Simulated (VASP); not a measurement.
# SiSO in VASP: single point with LDA

Aim: the single point of SiSO with LDA.

Program: VASP 6.6.1. These are calculated values, not measurements. Logs are shortened: lines on timing, memory, paths and dates and some standing lists are left out, and cuts for length are marked.

### 1 The cell of the first run

The cell holds a slab with vacuum, 3 atoms: a = 2.934 Å, b = 2.934 Å, c = 28.749 Å, α = 90.00°, β = 90.00°, γ = 120.00°.

### 2 Single point, LDA

File INCAR:

```
SYSTEM = SiSO
PREC = Accurate ; ENCUT = 1000
EDIFF = 1E-6 ; ISMEAR = -1
SIGMA = 0.02 ; LREAL = .False.
LASPH = .True. ; NELM = 120
ALGO = Normal ; ISIF = 2
LWAVE = .False. ; LCHARG = .True.
LDIPOL = .True. ; IDIPOL = 3
DIPOL = 0.5 0.5 0.313 ; GGA = CA
LELF = .True. ; LVHAR = .True.
LVACPOTAV = .True. ; NBANDS = 15
GGA_COMPAT = .False. ; NELMDL = -8
```

File KPOINTS:

```
Automatic mesh
0
Gamma
  12 12 1
  0 0 0
```

File POSCAR:

```
SiSO
1.0
    2.9344772862      0.0000000000      0.0000000000
   -1.4672386431      2.5413318767      0.0000000000
    0.0000000000      0.0000000000     28.7492293624
Si O S
1 1 1
Direct
    0.3333333333      0.6666666667      0.3184609592
    0.6666666667      0.3333333333      0.3537518450
    0.6666666667      0.3333333333      0.2669428045
```

Potentials or basis: VASP PAW LDA potentials, release 64 (Si, O_h, S).

The run is started by

```sh
$ cat potpaw_LDA.64/Si/POTCAR potpaw_LDA.64/O_h/POTCAR potpaw_LDA.64/S/POTCAR > POTCAR
$ mpirun -np 1 vasp_std > vasp.out
```

OUTCAR:

```text
SYSTEM = SiSO
   PREC = Accurate
   ENCUT = 1000
   EDIFF = 1E-6
   ISMEAR = -1
   LREAL = .False.
   LASPH = .True.
   NELM = 120
   ISIF = 2
   GGA = CA
   NELMDL = -8

 ion  position               nearest neighbor table
   1  0.333  0.667  0.318-   2 1.97   2 1.97   2 1.97   3 2.25   3 2.25   3 2.25
   2  0.667  0.333  0.354-   1 1.97   1 1.97   1 1.97
   3  0.667  0.333  0.267-   1 2.25   1 2.25   1 2.25

  LATTYP: Found a hexagonal cell.
 ALAT       =     2.9344772862
 C/A-ratio  =     9.7970529530

  Lattice vectors:

 A1 = (   2.9344772862,   0.0000000000,   0.0000000000)
 A2 = (  -1.4672386431,   2.5413318767,   0.0000000000)
 A3 = (   0.0000000000,   0.0000000000,  28.7492293624)

Analysis of symmetry for initial positions (statically):
=====================================================================
 Subroutine PRICEL returns:
 Original cell was already a primitive cell.

 Routine SETGRP: Setting up the symmetry group for a
 hexagonal supercell.

 Subroutine GETGRP returns: Found  6 space group operations
 (whereof  6 operations were pure point group operations)
 out of a pool of 24 trial point group operations.

The static configuration has the point symmetry C_3v.

Analysis of symmetry for dynamics (positions and initial velocities):
=====================================================================
 Subroutine PRICEL returns:
 Original cell was already a primitive cell.

 Routine SETGRP: Setting up the symmetry group for a
 hexagonal supercell.

 Subroutine GETGRP returns: Found  6 space group operations
 (whereof  6 operations were pure point group operations)
 out of a pool of 24 trial point group operations.

The dynamic configuration has the point symmetry C_3v.

 Subroutine INISYM returns: Found  6 space group operations
 (whereof  6 operations are pure point group operations),
 and found     1 'primitive' translations

----------------------------------------------------------------------------------------

                                     Primitive cell

  volume of cell :     214.3968

  direct lattice vectors                    reciprocal lattice vectors
     2.934477286  0.000000000  0.000000000     0.340776194  0.196747227  0.000000000
    -1.467238643  2.541331877  0.000000000     0.000000000  0.393494454  0.000000000
     0.000000000  0.000000000 28.749229362     0.000000000  0.000000000  0.034783541

  length of vectors
     2.934477286  2.934477286 28.749229362     0.393494454  0.393494454  0.034783541

  position of ions in fractional coordinates (direct lattice)
     0.333333333  0.666666667  0.318460959
[... 91 lines left out ...]
   IALGO  =     38    algorithm
   IMIX   =      4    mixing-type and parameters
     AMIX     =   0.40;   BMIX     =  1.00
     AMIX_MAG =   1.60;   BMIX_MAG =  1.00
  volume/ion in A,a.u.               =      71.47       482.27
  Fermi-wavevector in a.u.,A,eV,Ry     =   0.689248  1.302489  6.463618  0.475063
  Thomas-Fermi vector in A             =   1.770278
   LORBIT       =      0    0 simple, 1 ext, 2 COOP (PROOUT), +10 PAW based schemes
   GGA     = CA    functional components
   LHFCALC =     F    Hartree Fock is set to
   AEXX    =    0.0000 exact exchange contribution
   IVDW    =     0    specifies the selected vdW correction
   LEPSILON=     F    determine dielectric tensor
   LRPA    =     F    only Hartree local field effects (RPA)
 non-spin polarized calculation
  energy-cutoff  :     1000.00
  volume of cell :      214.40
 maximum number of plane-waves:     15473
   NGX = 15   NGY = 15   NGZ =149

 dipolmoment           0.000000      0.000000     -0.000009 electrons x Angstroem

 number of electron      16.0000000 magnetization

 dipolmoment           0.000000      0.000000      0.044813 electrons x Angstroem

 Free energy of the ion-electron system (eV)
  ---------------------------------------------------
  ext. energy  EPLUGINS =         0.00000000
  ---------------------------------------------------
  free energy    TOTEN  =       -18.45430072 eV

  energy without entropy =      -18.45391543  energy(sigma->0) =      -18.45410808

 E-fermi :  -2.8426     XC(G=0):  -2.3602

 val. band max:       -2.8426280404   @ k =   0.0000   0.0000   0.0000
 cond. band min:      -2.5733323794   @ k =   0.0833   0.0000   0.0000
 fundamental gap:      0.2692956610
 Fermi energy:        -2.8426264655

 k-point     1 :       0.0000    0.0000    0.0000
  band No.  band energies     occupation
      1     -24.3315      2.00000
      2     -19.4432      2.00000
      3     -11.4469      2.00000
      4      -7.7515      2.00000
      5      -7.7515      2.00000
      6      -6.5820      2.00000
      7      -3.0644      1.99997
      8      -2.8426      1.00004
      9      -2.8426      1.00004
     10       1.2155      0.00000
     11       2.0912      0.00000
     12       2.2201      0.00000
     13       2.2201      0.00000
     14       2.5431      0.00000
[... 311 lines left out ...]
      2     -15.8322      2.00000
      3     -13.0479      2.00000
      4     -11.7650      2.00000
      5      -9.7913      2.00000
      6      -8.7293      2.00000
      7      -8.5973      2.00000
      8      -4.6661      2.00000
      9      -1.2629      0.00000
     10      -1.1026      0.00000
     11       3.5389      0.00000
     12       5.0785      0.00000
     13       5.4572      0.00000
     14       7.4679      0.00000
     15       7.8412      0.00000

------------------------ aborting loop because EDIFF is reached ----------------------------------------

  FORCE on cell =-STRESS in cart. coord.  units (eV):
  Direction    XX          YY          ZZ          XY          YZ          ZX
  --------------------------------------------------------------------------------------
  -------------------------------------------------------------------------------------
  Total       -1.0118813     -1.0118813      0.0192021     -0.0000000      0.0000000      0.0000000
  in kB       -7.5617413     -7.5617413      0.1434965     -0.0000000      0.0000000      0.0000000
  external PRESSURE =      -4.9933287 kB  Pullay stress =       0.0000000 kB

 VOLUME and BASIS-vectors are now :
 -----------------------------------------------------------------------------
  energy-cutoff  :     1000.00
  volume of cell :      214.40
      direct lattice vectors                 reciprocal lattice vectors
     2.934477286  0.000000000  0.000000000     0.340776194  0.196747227  0.000000000
    -1.467238643  2.541331877  0.000000000     0.000000000  0.393494454  0.000000000
     0.000000000  0.000000000 28.749229362     0.000000000  0.000000000  0.034783541

 POSITION                                       TOTAL-FORCE (eV/Angst)
 -----------------------------------------------------------------------------------
     -0.00000      1.69422      9.15551        -0.000000     -0.000000      0.294037
      1.46724      0.84711     10.17009         0.000000     -0.000000     -0.166027
      1.46724      0.84711      7.67440        -0.000000      0.000000     -0.128010
 -----------------------------------------------------------------------------------
    total drift:                               -0.000001     -0.000000     -0.001270

  FREE ENERGIE OF THE ION-ELECTRON SYSTEM (eV)
  ---------------------------------------------------
  free  energy   TOTEN  =       -18.4543007220 eV

  energy  without entropy=      -18.4539154318  energy(sigma->0) =      -18.45410808

 vacuum level on the upper side and lower side of the slab         2.971         1.883
```

OSZICAR:

```text
N       E                     dE             d eps       ncg     rms          rms(c)
DAV:   1     0.176193007000E+03    0.17619E+03   -0.72352E+03   570   0.127E+03
DAV:   2     0.121105185201E+02   -0.16408E+03   -0.14752E+03  1045   0.174E+02
DAV:   3    -0.190445821776E+02   -0.31155E+02   -0.30221E+02   892   0.995E+01
[... 18 lines left out ...]
DAV:  22    -0.184542912368E+02   -0.15411E-05   -0.37253E-08   663   0.135E-03    0.916E-04
DAV:  23    -0.184542977968E+02   -0.65600E-05   -0.19873E-07   517   0.165E-03    0.555E-04
DAV:  24    -0.184542990313E+02   -0.12346E-05   -0.34906E-08   572   0.904E-04    0.167E-04
DAV:  25    -0.184543002607E+02   -0.12294E-05   -0.27739E-08   517   0.673E-04    0.176E-04
DAV:  26    -0.184543007220E+02   -0.46128E-06   -0.76980E-09   523   0.441E-04
   1 F= -.18454301E+02 E0= -.18454108E+02  d E =-.385290E-03
```

Run time: 4 min. Hardware: 1 thread of Intel Xeon Platinum 8488C (Sapphire Rapids), shared host; peak memory 0.54 GiB.

What came out:

* Free energy: -18.4543 eV
* Largest force: 0.294 eV/Å
* Band gap on the k mesh: zero (filled and empty bands touch)

Forces in eV/Å, atoms in the order of the input:
```
Si   0.000  0.000  0.294
O    0.000  0.000 -0.166
S    0.000  0.000 -0.128
```

The gap in the log of VASP goes by the Fermi energy; the results here count the filled bands.